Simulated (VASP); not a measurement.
Tl2S3:

```
Tl S
1.0
     4.29987    0.00000    0.00000
     0.00000    4.29987    0.00000
     0.00000    0.00000    8.65143
Tl S
2 3
Direct
  0.00000 0.50000 0.00000
  0.50000 0.00000 0.00000
  0.00000 0.00000 0.22635
  0.00000 0.00000 0.77365
  0.50000 0.50000 0.50000
```

The cell was generated, and may not be a known phase.

| Item | Value |
| --- | --- |
| Program | VASP 6.6.1 |
| Task | relaxation of cell and atoms |
| Functional | PBE |
| Potentials or basis | VASP PAW PBE potentials, release 64 (Tl_d, S) |
| Cutoff | 600 eV |
| k mesh | 4 × 4 × 2 |
| Occupations | gaussian, width 0.1 eV |
| Spin | no spin polarisation |

At the start: pressure -0.4 GPa; volume 31.99 Å³/atom.

Question: How do energy, volume and symmetry change on relaxing?

Answer: Over 31 steps the energy falls by 645.5 meV/atom and the volume is 33.69 Å³/atom (+5.3 %); space group P4/mmm (No. 123, to 0.1 Å) before and after.

Step by step:
```tsv
step	energy change (eV)	largest force (eV/Å)	pressure (GPa)	volume (Å³)
1	0.0000	0.1082	-0.42	159.96
2	-0.1523	0.1741	-0.21	157.90
3	-0.3127	0.6889	0.30	153.69
4	-0.4353	1.6079	2.88	142.81
5	-1.2760	2.7754	15.95	110.40
6	-1.2571	1.5819	4.56	132.45
7	-1.7943	0.5130	7.80	122.18
8	-1.8102	0.0971	10.83	116.48
9	-1.8577	0.0943	10.67	116.78
10	-1.9223	0.9020	10.27	117.60
11	-1.9929	0.6825	9.53	118.70
12	-2.1738	0.0723	7.53	122.03
13	-2.4146	0.9700	4.39	128.89
14	-2.5428	2.3729	0.53	143.36
15	-2.6601	1.9184	0.25	146.86
16	-2.9554	1.2859	0.61	157.58
17	-2.8788	4.1742	1.40	180.38
18	-3.1048	0.1137	0.75	165.88
19	-3.1128	0.8373	0.79	169.08
20	-3.1136	0.6945	0.76	168.48
21	-3.1453	0.5819	0.19	173.10
22	-3.1568	0.4526	-0.41	178.93
23	-3.1721	0.0811	-0.53	177.53
24	-3.1829	0.5346	-0.70	175.09
25	-3.1900	0.5040	-0.63	174.20
26	-3.2080	0.4123	-0.42	171.51
27	-3.2243	0.2450	0.12	166.17
28	-3.2260	0.0610	0.16	166.66
29	-3.2264	0.0643	0.18	166.98
30	-3.2269	0.0470	0.14	167.35
31	-3.2277	0.0046	0.00	168.44
```

Final structure:
```
Tl S
1.0
     5.99570    0.00000    0.00000
     0.00000    5.99570    0.00000
     0.00000    0.00000    4.68566
Tl S
2 3
Direct
  0.00000 0.50000 0.00000
  0.50000 0.00000 0.00000
  0.00000 0.00000 0.20834
  0.00000 0.00000 0.79166
  0.50000 0.50000 0.50000
```

Caveat: the k points lie up to 0.67 Å⁻¹ apart in the final cell; a cell axis changed by over 15 % at a fixed basis, so the end point is rough.

The PBE cell relaxation behind this (5 atoms in its input) needed 9.4 min of wall time on one MPI rank of Intel Xeon 6975P-C (Granite Rapids). Command: `mpirun -np 1 vasp_std > vasp.out`. The host was shared with other jobs.
